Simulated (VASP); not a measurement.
ScInTeSe:

```
Sc In Te Se
1.0
     4.05000    0.00000    0.00000
    -2.02500    3.50740    0.00000
     0.00000    0.00000    7.15000
Sc In Te Se
1 1 1 1
Direct
  0.00000 0.00000 0.00000
  0.00000 0.00000 0.50000
  0.33333 0.66667 0.23500
  0.66667 0.33333 0.80000
```

```yaml
Program: VASP 6.6.1
Task: relaxation of cell and atoms
Functional: PBE
Potentials_or_basis: VASP PAW PBE potentials, release 64 (Sc_sv, In_d, Te, Se)
Cutoff: 600 eV
k_mesh: 4 × 4 × 2
Occupations: gaussian, width 0.15 eV
Spin: no spin polarisation
```

At the start: pressure 6.4 GPa; volume 25.39 Å³/atom.

How do energy, volume and symmetry change on relaxing?

Over 8 steps the energy falls by 117.8 meV/atom and the volume is 28.98 Å³/atom (+14.2 %); space group P3m1 (No. 156, to 0.1 Å) before and after.

Step by step:
```tsv
step	energy change (eV)	largest force (eV/Å)	pressure (GPa)	volume (Å³)
1	0.0000	1.1122	6.39	101.57
2	-0.3300	0.7524	-1.36	117.16
3	-0.3330	0.7359	-0.83	115.69
4	-0.4050	0.5238	-0.50	115.28
5	-0.4476	0.3717	0.08	114.69
6	-0.4481	0.4352	0.19	114.60
7	-0.4641	0.2560	0.11	115.22
8	-0.4714	0.0594	0.05	115.94
```

Final structure:
```
CELL_PARAMETERS angstrom
4.11279 0.00000 0.00000
-2.05639 3.56178 0.00000
0.00000 0.00000 7.91458
ATOMIC_POSITIONS crystal
Sc 0.00000 0.00000 0.99104
In 0.00000 0.00000 0.51236
Te 0.33333 0.66667 0.21401
Se 0.66667 0.33333 0.81760
```

Caveat: the k points lie up to 0.44 Å⁻¹ apart in the final cell, too coarse for converged energies and pressures of a metal; the relaxation stopped at a loose force limit of 0.08 eV/Å, so its end isn't a converged minimum.

Timing: the PBE cell relaxation behind this (4 atoms in its input) took 2.9 min (wall time) on one MPI rank of Intel Xeon Platinum 8259CL (Skylake/Cascade Lake). The command was `mpirun -np 1 vasp_std > vasp.out`. The host was shared with other jobs, which can slow a run.
